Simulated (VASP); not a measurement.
# Cd3TeO2: relaxation of cell and atoms with PBE

The system is Cd3TeO2.

```
CELL_PARAMETERS angstrom
6.33897 0.00000 0.00000
-3.16948 5.48971 0.00000
0.00000 0.00000 3.46379
ATOMIC_POSITIONS crystal
Cd 0.00000 0.50000 0.50000
Cd 0.50000 0.00000 0.50000
Cd 0.50000 0.50000 0.50000
Te 0.00000 0.00000 0.00000
O 0.66667 0.33333 0.00000
O 0.33333 0.66667 0.00000
```

The cell was generated, and may not be a known phase.

```yaml
Program: VASP 6.6.1
Task: relaxation of cell and atoms
Functional: PBE
Potentials_or_basis: VASP PAW PBE potentials, release 64 (Cd, Te, O)
Cutoff: 600 eV
k_mesh: 3 × 3 × 6
Occupations: gaussian, width 0.1 eV
Spin: no spin polarisation
Dipole_correction: no
Further_INCAR_settings: ALGO = Normal; EDIFF = 1e-06; IBRION = 2; EDIFFG = -0.04; NSW = 90; ISIF = 3
```

| Property | Result |
| --- | --- |
| Relaxed volume | 18.44 Å³/atom |
| Relaxed cell | a = 6.327 Å, b = 6.327 Å, c = 3.192 Å, α = 90.00°, β = 90.00°, γ = 120.00° |
| Space group after relaxing (to 0.1 Å) | P6/mmm (No. 191) |
| Energy gained by relaxing | 69.6 meV/atom |
| Ionic steps | 7 |
| Pressure after relaxing | 0.2 GPa |
| Band gap on the k mesh | zero (filled and empty bands touch) |

Stress tensor (GPa, compression positive):
```
0.11 0.00 0.00
0.00 0.11 0.00
0.00 0.00 0.24
```

Step by step:
```tsv
step	energy change (eV)	largest force (eV/Å)	pressure (GPa)	volume (Å³)
1	0.0000	0.0000	-6.77	120.54
2	-0.3672	0.0000	3.47	106.19
3	-0.3944	0.0000	0.87	108.85
4	-0.3943	0.0000	0.67	109.08
5	-0.4114	0.0000	0.19	110.10
6	-0.4171	0.0000	-0.26	111.14
7	-0.4174	0.0000	0.15	110.65
```

Final structure:
```yaml
crystal:
  lattice:
    - [6.32708, 0.00000, 0.00000]
    - [-3.16354, 5.47941, 0.00000]
    - [0.00000, 0.00000, 3.19177]
  atoms:
    - { symbol: Cd, position: [0.00000, 0.50000, 0.50000] }
    - { symbol: Cd, position: [0.50000, 0.00000, 0.50000] }
    - { symbol: Cd, position: [0.50000, 0.50000, 0.50000] }
    - { symbol: Te, position: [0.00000, 0.00000, 0.00000] }
    - { symbol: O, position: [0.66667, 0.33333, 0.00000] }
    - { symbol: O, position: [0.33333, 0.66667, 0.00000] }
```

Levels at points of the mesh, in eV from the Fermi level:
```
           k point  band 25  band 26  band 27  band 28  band 29  band 30
(0.00, 0.00, 0.00)    -2.47    -2.47    -1.99     2.22     2.22     2.63
(0.00, 0.00, 0.50)    -2.43    -0.60    -0.60     1.18     1.18     1.57
```

Run time: 7 min on 1 thread of Intel(R) Xeon(R) Platinum 8259CL CPU @ 2.50GHz (Skylake/Cascade Lake), with other jobs on the host, peak memory 0.31 GiB.

Caveat: the k points lie up to 0.38 Å⁻¹ apart in the final cell; semilocal functionals underestimate gaps, and a narrow one can read as zero; spin-orbit coupling is left out, which moves the levels of the heavy elements.
